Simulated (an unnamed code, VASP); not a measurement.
GeSb2Te4 in VASP and in the unnamed code

```
CELL_PARAMETERS angstrom
13.12332 0.00121 0.00071
12.44833 4.15458 0.00071
12.44833 2.02305 3.62875
ATOMIC_POSITIONS crystal
Ge 0.00000 0.00000 0.00000
Sb 0.14186 0.14186 0.14186
Sb 0.85814 0.85814 0.85814
Te 0.42959 0.42959 0.42959
Te 0.57041 0.57041 0.57041
Te 0.29166 0.29166 0.29166
Te 0.70834 0.70834 0.70834
```

Alike in both runs: functional revPBE; dispersion D3(BJ); k mesh 7 × 7 × 7; no spin polarisation.

The unnamed code relaxed the structure, and its values are those at the end. VASP's run is a single point on that final structure, the one shown.

|  | VASP | unnamed code |
| --- | --- | --- |
| version | VASP 6.6.1 | unnamed code |
| potentials or method | VASP PAW PBE potentials, release 64 (Ge_d, Sb, Te), cutoff 500 eV | plane waves |
| occupations | gaussian, width 0.1 eV | gaussian |
| valence electrons in the cell | 48 | 108 |

The unnamed code gave:

- pressure (GPa): 0.0
- rms of the force components (eV/Å): 0.001

Problem. Which values does VASP return?

Solution. Pressure (GPa): -0.1; rms of the force components (eV/Å): 0.007.

VASP's potentials were made for PBE, not for revPBE. VASP's potentials hold 48 valence electrons a cell and the unnamed code's 108, so a difference there can come from the potentials and not from the codes. The unnamed code's warnings: dispersion switch in reach, relaxed geometry near dispersion switch.

Neither program's run includes spin-orbit coupling.
